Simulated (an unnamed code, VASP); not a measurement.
## SiF: VASP beside the unnamed code

File INCAR:

```
PREC = Accurate
ENCUT = 600
EDIFF = 1E-7
ISMEAR = 0
SIGMA = 0.02
LREAL = F
LASPH = T
NELM = 60
ALGO = Normal
ISIF = 3
LWAVE = F
LCHARG = F
GGA = PE
IBRION = 2
NSW = 100
EDIFFG = -0.01
```

The input KPOINTS:

```
regular mesh
0
Gamma
  12 12 6
```

Contents of POSCAR:

```
SiF
1.0
    3.9829839113      0.0000000000      0.0000000000
   -1.9914919557      3.4493652501      0.0000000000
    0.0000000000      0.0000000000      5.9816839869
Si F
2 2
Direct
    0.6666666667      0.3333333333      0.9421556743
    0.3333333333      0.6666666667      0.0578443257
    0.6666666667      0.3333333333      0.6702588247
    0.3333333333      0.6666666667      0.3297411753
```

Input for the unnamed code:

```yaml
crystal:
  lattice:
    - [3.9829839113, 0.0, 0.0]
    - [-1.9914919557, 3.4493652501, 0.0]
    - [0.0, 0.0, 5.9816839869]
  atoms:
    - { symbol: Si, position: [0.6666666667, 0.3333333333, 0.9421556743] }
    - { symbol: Si, position: [0.3333333333, 0.6666666667, 0.0578443257] }
    - { symbol: F, position: [0.6666666667, 0.3333333333, 0.6702588247] }
    - { symbol: F, position: [0.3333333333, 0.6666666667, 0.3297411753] }
basis:
  ecutwfc: 420
kpoints:
  mp_grid: { grid: [12, 12, 6] }
hamiltonian:
  xc: pbe
scf:
  occupations: { method: gaussian, width: 0.02 }
output:
  forces: true
  stress: true
  eigenvalues: true
relax:
  adjacent_minimum: "off"
  f_tol: 0.01
  max_steps: 80
  cell: { stress_tol: 0.05 }
```

Alike in both runs: task relaxation of cell and atoms; functional PBE; k mesh 12 × 12 × 6; occupations gaussian, width 0.02 eV; no spin polarisation.

|  | VASP | unnamed code |
| --- | --- | --- |
| version | VASP 6.6.1 | unnamed code |
| potentials or method | VASP PAW PBE potentials, release 64 (Si, F) | scalar-relativistic, plane waves, PAW |
| plane-wave cutoff (eV) | 600 | 420 |
| valence electrons in the cell | 22 | 22 |

The unnamed code gave:

| Quantity | Value |
| --- | --- |
| gap on the k mesh at the Fermi level, each at its own relaxed structure (eV) | 0.56 |
| relaxed volume (Å³/atom) | 21.37 |
| relaxed length of the cell vector where the two differ most in proportion (Å) | 6.261 |

Q: Which values does VASP return?

A: gap on the k mesh at the Fermi level, each at its own relaxed structure (eV): 0.54; relaxed volume (Å³/atom): 20.49; relaxed length of the cell vector where the two differ most in proportion (Å): 6.017.

Run times:

- unnamed code: 60 s of wall time on 1 thread of an Intel Xeon 6975P-C (Granite Rapids), started by `dft run input.yaml --threads 1 --pin off --max-ram 2560MiB --backend cpu --events-out ev --progress --plain --runs-dir out`.

Each time is that of a single run on a host shared with other jobs, which can slow it. The unnamed code's time covers its whole relaxation, of 13 steps. The unnamed code was a development build.
